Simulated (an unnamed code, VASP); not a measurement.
# Hf3N4 in VASP and in the unnamed code

Contents of INCAR:

```
PREC = Accurate
ENCUT = 520
EDIFF = 1E-7
ISMEAR = 0
SIGMA = 0.02
LREAL = F
LASPH = T
NELM = 120
ALGO = Normal
ISIF = 2
LWAVE = F
LCHARG = F
GGA = PE
IBRION = 2
NSW = 60
EDIFFG = -0.01
GGA_COMPAT = F
NELMIN = 4
KPAR = 4
```

File KPOINTS:

```
regular mesh
0
Gamma
  6 6 6
```

POSCAR

```
Hf3N4
1.0
   -3.3505000000      3.3505000000      3.3505000000
    3.3505000000     -3.3505000000      3.3505000000
    3.3505000000      3.3505000000     -3.3505000000
Hf N
6 8
Direct
    0.2500000000      0.6250000000      0.3750000000
    0.3750000000      0.2500000000      0.6250000000
    0.7500000000      0.8750000000      0.1250000000
    0.1250000000      0.7500000000      0.8750000000
    0.6250000000      0.3750000000      0.2500000000
    0.8750000000      0.1250000000      0.7500000000
    0.1260000000      0.1260000000      0.1260000000
    0.8740000000      0.5000000000      0.0000000000
    0.5000000000      0.0000000000      0.3740000000
    0.0000000000      0.8740000000      0.5000000000
    0.3740000000      0.5000000000      0.0000000000
    0.6260000000      0.6260000000      0.6260000000
    0.0000000000      0.3740000000      0.5000000000
    0.5000000000      0.0000000000      0.8740000000
```

Input for the unnamed code:

```yaml
crystal:
  lattice:
    - [-3.3505, 3.3505, 3.3505]
    - [3.3505, -3.3505, 3.3505]
    - [3.3505, 3.3505, -3.3505]
  atoms:
    - { symbol: Hf, position: [0.25, 0.625, 0.375] }
    - { symbol: Hf, position: [0.375, 0.25, 0.625] }
    - { symbol: Hf, position: [0.75, 0.875, 0.125] }
    - { symbol: Hf, position: [0.125, 0.75, 0.875] }
    - { symbol: Hf, position: [0.625, 0.375, 0.25] }
    - { symbol: Hf, position: [0.875, 0.125, 0.75] }
    - { symbol: "N", position: [0.126, 0.126, 0.126] }
    - { symbol: "N", position: [0.874, 0.5, 0.0] }
    - { symbol: "N", position: [0.5, 0.0, 0.374] }
    - { symbol: "N", position: [0.0, 0.874, 0.5] }
    - { symbol: "N", position: [0.374, 0.5, 0.0] }
    - { symbol: "N", position: [0.626, 0.626, 0.626] }
    - { symbol: "N", position: [0.0, 0.374, 0.5] }
    - { symbol: "N", position: [0.5, 0.0, 0.874] }
basis:
  ecutwfc: 420
kpoints:
  mp_grid: { grid: [6, 6, 6] }
hamiltonian:
  xc: pbe
scf:
  occupations: { method: gaussian, width: 0.02 }
output:
  forces: true
  stress: true
  eigenvalues: true
relax:
  adjacent_minimum: "off"
  f_tol: 0.01
  max_steps: 40
```

Alike in both runs: task relaxation of the atoms; functional PBE; k mesh 6 × 6 × 6; occupations gaussian, width 0.02 eV; no spin polarisation.

|  | VASP | unnamed code |
| --- | --- | --- |
| version | VASP 6.6.1 | unnamed code |
| potentials or method | VASP PAW PBE potentials, release 64 (Hf_pv, N) | scalar-relativistic, plane waves, PAW |
| plane-wave cutoff (eV) | 520 | 420 |
| valence electrons in the cell | 100 | 196 |

```tsv
	VASP	unnamed code	unnamed code less VASP
gap on the k mesh at the Fermi level, each at its own relaxed structure (eV)	1.04	1.05	+0.013
```

VASP's potentials hold 100 valence electrons a cell and the unnamed code's 196, so a difference there can come from the potentials and not from the codes. The unnamed code's warnings: stress scf threshold loose.

Spin-orbit coupling is off throughout.

Time and hardware:

|  | VASP | unnamed code |
| --- | --- | --- |
| wall time | not given | 48 s |
| run on | 4 cores (one MPI rank each) | 4 threads |
| processor | Intel Xeon Platinum 8259CL (Skylake/Cascade Lake) | Intel Xeon at 2.5 GHz (Skylake/Cascade Lake) |
| launch command | `mpirun -np 4 vasp_std > vasp.out` | `dft run input.yaml --threads 4 --pin off --max-ram 10240MiB --backend cpu --events-out ev --progress --plain --runs-dir out` |

Each run was timed once on a shared host, so it is rough. The unnamed code's time covers its whole relaxation, of 4 steps. The unnamed code was a development build. These times show the scale of the cost.
